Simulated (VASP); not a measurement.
# B4Cl (P-4m2) in VASP: notebook

The runs below take B4Cl through single point, relaxation of cell and atoms, with PBE.

Program: VASP 6.6.1. These are calculated values, not measurements. Logs are shortened: lines on timing, memory, paths and dates and some standing lists are left out, and cuts for length are marked.

### Step 1. The cell of the first run

The structure is tetragonal, space group P-4m2 (No. 115). Conventional cell: a = 3.931 Å, b = 3.931 Å, c = 3.775 Å, α = 90.00°, β = 90.00°, γ = 90.00°. B (site symmetry 2mm) has 2 Cl at 1.98 Å and 4 B at 2.57 Å within 2.6 Å. Within 2.6 Å of B (site symmetry -4m2) lie 2 Cl at 1.89 Å and 4 B at 2.57 Å. B (site symmetry -4m2) has 12 B at 2.57 to 2.89 Å and 8 Cl at 3.36 Å within 3.4 Å. Cl (site symmetry -4m2) has 6 B at 1.89 to 1.98 Å within 2.5 Å.

### Step 2. Single point, PBE

INCAR

```
PREC = Accurate
ENCUT = 520
EDIFF = 1E-6
ISMEAR = 0
SIGMA = 0.1
LREAL = False
LASPH = True
NELM = 100
ALGO = Normal
ISIF = 2
LWAVE = False
LCHARG = False
GGA = PE
NBANDS = 18
```

KPOINTS

```
Automatic mesh
0
Gamma
  4 4 4
```

POSCAR

```
B4Cl
1.0
    3.9305988800      0.0000000000      0.0000000000
    0.0000000000      3.9305988800      0.0000000000
    0.0000000000      0.0000000000      3.7753633100
B Cl
4 1
Direct
    0.5000000000      0.0000000000      0.9381260500
    0.0000000000      0.5000000000      0.0618739500
    0.0000000000      0.0000000000      0.5000000000
    0.5000000000      0.5000000000      0.5000000000
    0.0000000000      0.0000000000      0.0000000000
```

Potentials or basis: VASP PAW PBE potentials, release 64 (B, Cl).

The run is started by

```sh
cat potpaw_PBE.64/B/POTCAR potpaw_PBE.64/Cl/POTCAR > POTCAR
mpirun -np 1 vasp_std > vasp.out
```

OUTCAR:

```text
PREC = Accurate
   ENCUT = 520
   EDIFF = 1E-6
   ISMEAR = 0
   LREAL = False
   LASPH = True
   NELM = 100
   ISIF = 2
   GGA = PE

 ion  position               nearest neighbor table
   1  0.500  0.000  0.938-   5 1.98   5 1.98
   2  0.000  0.500  0.062-   5 1.98   5 1.98
   3  0.000  0.000  0.500-   5 1.89   5 1.89
   4  0.500  0.500  0.500-
   5  0.000  0.000  0.000-   3 1.89   3 1.89   1 1.98   2 1.98   2 1.98   1 1.98

  LATTYP: Found a simple tetragonal cell.
 ALAT       =     3.9305988800
 C/A-ratio  =     0.9605058733

  Lattice vectors:

 A1 = (   3.9305988800,   0.0000000000,   0.0000000000)
 A2 = (   0.0000000000,   3.9305988800,   0.0000000000)
 A3 = (   0.0000000000,   0.0000000000,   3.7753633100)

Analysis of symmetry for initial positions (statically):
=====================================================================
 Subroutine PRICEL returns:
 Original cell was already a primitive cell.

 Routine SETGRP: Setting up the symmetry group for a
 simple tetragonal supercell.

 Subroutine GETGRP returns: Found  8 space group operations
 (whereof  8 operations were pure point group operations)
 out of a pool of 16 trial point group operations.

The static configuration has the point symmetry D_2d.

Analysis of symmetry for dynamics (positions and initial velocities):
=====================================================================
 Subroutine PRICEL returns:
 Original cell was already a primitive cell.

 Routine SETGRP: Setting up the symmetry group for a
 simple tetragonal supercell.

 Subroutine GETGRP returns: Found  8 space group operations
 (whereof  8 operations were pure point group operations)
 out of a pool of 16 trial point group operations.

The dynamic configuration has the point symmetry D_2d.

 Subroutine INISYM returns: Found  8 space group operations
 (whereof  8 operations are pure point group operations),
 and found     1 'primitive' translations

----------------------------------------------------------------------------------------

                                     Primitive cell

  volume of cell :      58.3279

  direct lattice vectors                    reciprocal lattice vectors
     3.930598880  0.000000000  0.000000000     0.254414157  0.000000000  0.000000000
     0.000000000  3.930598880  0.000000000     0.000000000  0.254414157  0.000000000
     0.000000000  0.000000000  3.775363310     0.000000000  0.000000000  0.264875170

  length of vectors
     3.930598880  3.930598880  3.775363310     0.254414157  0.254414157  0.264875170

  position of ions in fractional coordinates (direct lattice)
[... 84 lines left out ...]
   ISIF   =      2    stress and relaxation
   ISYM   =      2    0-nonsym 1-usesym 2-fastsym
   POTIM  = 0.5000    time-step for ionic-motion
   TEBEG  =    0.0;   TEEND  =   0.0 temperature during run
   PSTRESS=    0.0 pullay stress
   NELECT =      19.0000    total number of electrons
   NUPDOWN=      -1.0000    fix difference up-down
   EMIN   =  10.00;   EMAX   =-10.00  energy-range for DOS
   EFERMI =   0.00;   METHOD = LEGACY
   ISMEAR =     0;   SIGMA  =   0.10  broadening in eV -4-tet -1-fermi 0-gaus
   EFERMI_NEDOS =   21; number of points for ismear=-14 and -15
   IALGO  =     38    algorithm
   IMIX   =      4    mixing-type and parameters
     AMIX     =   0.40;   BMIX     =  1.00
     AMIX_MAG =   1.60;   BMIX_MAG =  1.00
  volume/ion in A,a.u.               =      11.67        78.72
  Fermi-wavevector in a.u.,A,eV,Ry     =   1.126421  2.128627 17.263394  1.268824
  Thomas-Fermi vector in A             =   2.263102
   LORBIT       =      0    0 simple, 1 ext, 2 COOP (PROOUT), +10 PAW based schemes
   GGA     = PE    functional components
   LHFCALC =     F    Hartree Fock is set to
   AEXX    =    0.0000 exact exchange contribution
   IVDW    =     0    specifies the selected vdW correction
   LEPSILON=     F    determine dielectric tensor
   LRPA    =     F    only Hartree local field effects (RPA)
 non-spin polarized calculation
 Gauss-broadening in eV      SIGMA  =   0.10
  energy-cutoff  :      520.00
  volume of cell :       58.33
 maximum number of plane-waves:      1598
 NGX is ok and might be reduce to    30

 number of electron      19.0000000 magnetization

 Free energy of the ion-electron system (eV)
  ---------------------------------------------------
  ext. energy  EPLUGINS =         0.00000000
  ---------------------------------------------------
  free energy    TOTEN  =       -14.10420531 eV

  energy without entropy =      -14.09499972  energy(sigma->0) =      -14.09960251

 E-fermi :   5.0662     XC(G=0): -10.6015

 val. band max:        5.0219639483   @ k =   0.2500   0.0000   0.2500
 cond. band min:       5.0860049516   @ k =   0.0000   0.0000   0.0000
 fundamental gap:      0.0640410032
 Fermi energy:         5.0662207873

 k-point     1 :       0.0000    0.0000    0.0000
  band No.  band energies     occupation
      1     -16.0191      2.00000
      2      -5.4847      2.00000
      3      -5.0126      2.00000
      4      -5.0126      2.00000
      5      -2.6531      2.00000
      6       0.7088      2.00000
[... 355 lines left out ...]
      5       0.3073      2.00000
      6       0.3073      2.00000
[... 10 lines left out ...]
     17      10.5028      0.00000
     18      10.8582      0.00000

------------------------ aborting loop because EDIFF is reached ----------------------------------------

  FORCE on cell =-STRESS in cart. coord.  units (eV):
  Direction    XX          YY          ZZ          XY          YZ          ZX
  --------------------------------------------------------------------------------------
  -------------------------------------------------------------------------------------
  Total       -4.9969232     -4.9969232     -1.2096816      0.0000000      0.0000000      0.0000000
  in kB     -137.2578069   -137.2578069    -33.2280966      0.0000000      0.0000000      0.0000000
  external PRESSURE =    -102.5812368 kB  Pullay stress =       0.0000000 kB

 VOLUME and BASIS-vectors are now :
 -----------------------------------------------------------------------------
  energy-cutoff  :      520.00
  volume of cell :       58.33
      direct lattice vectors                 reciprocal lattice vectors
     3.930598880  0.000000000  0.000000000     0.254414157  0.000000000  0.000000000
     0.000000000  3.930598880  0.000000000     0.000000000  0.254414157  0.000000000
     0.000000000  0.000000000  3.775363310     0.000000000  0.000000000  0.264875170

 POSITION                                       TOTAL-FORCE (eV/Angst)
 -----------------------------------------------------------------------------------
      1.96530      0.00000      3.54177         0.000000      0.000000     -1.895076
      0.00000      1.96530      0.23360        -0.000000      0.000000      1.895076
      0.00000      0.00000      1.88768        -0.000000      0.000000      0.000000
      1.96530      1.96530      1.88768         0.000000     -0.000000      0.000000
      0.00000      0.00000      0.00000        -0.000000      0.000000      0.000000
 -----------------------------------------------------------------------------------
    total drift:                                0.000000     -0.000000      0.000000

  FREE ENERGIE OF THE ION-ELECTRON SYSTEM (eV)
  ---------------------------------------------------
  free  energy   TOTEN  =       -14.1042053075 eV

  energy  without entropy=      -14.0949997165  energy(sigma->0) =      -14.09960251
```

stdout:

```text
POSCAR found type information on POSCAR B Cl
 POSCAR found :  2 types and       5 ions
 scaLAPACK will be used
 LDA part: xc-table for (Slater+PW92), standard interpolation
 POSCAR, INCAR and KPOINTS ok, starting setup
 FFT: planning ... GRIDC
 FFT: planning ... GRID_SOFT
 FFT: planning ... GRID
 WAVECAR not read
 entering main loop
```

Wall time 15 s (1 thread of Intel Xeon 8481C, shared host); peak memory 0.16 GiB.

What came out:

```yaml
Free_energy: -14.1042 eV
Pressure: -10.3 GPa
Largest_force: 1.895 eV/Å
Band_gap_on_the_k_mesh: zero (an odd number of electrons rules out a gap without spin polarisation)
```

Forces in eV/Å, atoms in the order of the input:
```
B    0.000  0.000 -1.895
B    0.000  0.000  1.895
B    0.000  0.000  0.000
B    0.000  0.000  0.000
Cl   0.000  0.000  0.000
```

Stress tensor (GPa, compression positive):
```
-13.73   0.00   0.00
  0.00 -13.73   0.00
  0.00   0.00  -3.32
```

Caveat: the k points lie up to 0.42 Å⁻¹ apart, too coarse for converged energies and pressures of a metal; an odd number of electrons without spin polarisation forces a metal; a magnetic or distorted state may lie lower.

### Step 3. Relaxation of cell and atoms, PBE

This run uses another cell than the first one, of 10.07 Å³/atom.

INCAR

```
SYSTEM = B4Cl
PREC = Accurate
ENCUT = 600
EDIFF = 1E-6
ISMEAR = 0
SIGMA = 0.1
LREAL = .False.
LASPH = .True.
NELM = 100
ALGO = Normal
ISIF = 3
LWAVE = .False.
LCHARG = .False.
GGA = PE
IBRION = 2
NSW = 100
EDIFFG = -0.01
```

KPOINTS

```
regular mesh
0
Gamma
  12 12 8
  0 0 0
```

POSCAR

```
B4Cl
1.0
    2.9499310657      0.0000000000      0.0000000000
    0.0000000000      2.9499310657      0.0000000000
    0.0000000000      0.0000000000      5.7856345230
B Cl
4 1
Direct
    0.5000000000      0.0000000000      0.6659109781
    0.0000000000      0.5000000000      0.3340890219
    0.0000000000      0.0000000000      0.5000000000
    0.5000000000      0.5000000000      0.5000000000
    0.0000000000      0.0000000000      0.0000000000
```

Potentials or basis: VASP PAW PBE potentials, release 64 (B, Cl).

The run is started by

```sh
cat potpaw_PBE.64/B/POTCAR potpaw_PBE.64/Cl/POTCAR > POTCAR
mpirun -np 1 vasp_std > vasp.out
```

Wall time 59 s (1 thread of Intel Xeon 8481C, shared host); peak memory 0.24 GiB.

The run converged. Its results:

| Quantity | Value |
| --- | --- |
| Free energy | -25.7472 eV |
| Relaxed volume | 10.03 Å³/atom |
| Relaxed cell | a = 2.948 Å, b = 2.948 Å, c = 5.772 Å, α = 90.00°, β = 90.00°, γ = 90.00° |
| Space group after relaxing (to 0.1 Å) | P-4m2 (No. 115) |
| Energy gained by relaxing | 0.1 meV/atom |
| Ionic steps | 4 |
| Pressure after relaxing | -0.1 GPa |
| Largest force after relaxing | 0.007 eV/Å |
| Band gap on the k mesh | zero (an odd number of electrons rules out a gap without spin polarisation) |

Forces in eV/Å, atoms in the order of the input:
```
B    0.000  0.000 -0.007
B    0.000  0.000  0.007
B    0.000  0.000  0.000
B    0.000  0.000  0.000
Cl   0.000  0.000  0.000
```

The path:
```
step  energy change (eV)  largest force (eV/Å)  pressure (GPa)  volume (Å³)
   1              0.0000                0.0263           -0.31        50.35
   2             -0.0003                0.0357            0.02        50.21
   3             -0.0003                0.0384            0.09        50.17
   4             -0.0003                0.0069           -0.06        50.16
```

Final structure:
```yaml
crystal:
  lattice:
    - [2.94792, 0.00000, 0.00000]
    - [0.00000, 2.94792, 0.00000]
    - [0.00000, 0.00000, 5.77205]
  atoms:
    - { symbol: B, position: [0.50000, 0.00000, 0.66660] }
    - { symbol: B, position: [0.00000, 0.50000, 0.33340] }
    - { symbol: B, position: [0.00000, 0.00000, 0.50000] }
    - { symbol: B, position: [0.50000, 0.50000, 0.50000] }
    - { symbol: Cl, position: [0.00000, 0.00000, 0.00000] }
```

Levels at points of the mesh, in eV from the Fermi level:
```tsv
k point	band 6	band 7	band 8	band 9	band 10	band 11	band 12	band 13
(0.00, 0.00, 0.00)	-3.48	-1.87	-1.87	-0.34	2.26	2.26	2.75	2.80
(0.50, 0.00, 0.00)	-5.20	-2.07	-1.30	-1.28	-0.62	1.61	1.94	5.55
(0.50, 0.50, 0.00)	-5.94	-5.81	-5.81	-3.50	-0.19	0.26	0.26	4.38
(0.00, 0.00, 0.50)	-4.69	-2.24	-2.24	1.70	2.27	2.87	2.87	3.93
(0.50, 0.00, 0.50)	-4.57	-3.62	-1.91	-1.29	-0.88	0.18	3.51	5.49
(0.50, 0.50, 0.50)	-6.03	-6.03	-3.65	-3.17	-2.92	1.14	1.14	5.66
```

Caveat: an odd number of electrons without spin polarisation forces a metal; a magnetic or distorted state may lie lower.

The gap in the log of VASP goes by the Fermi energy; the results here count the filled bands.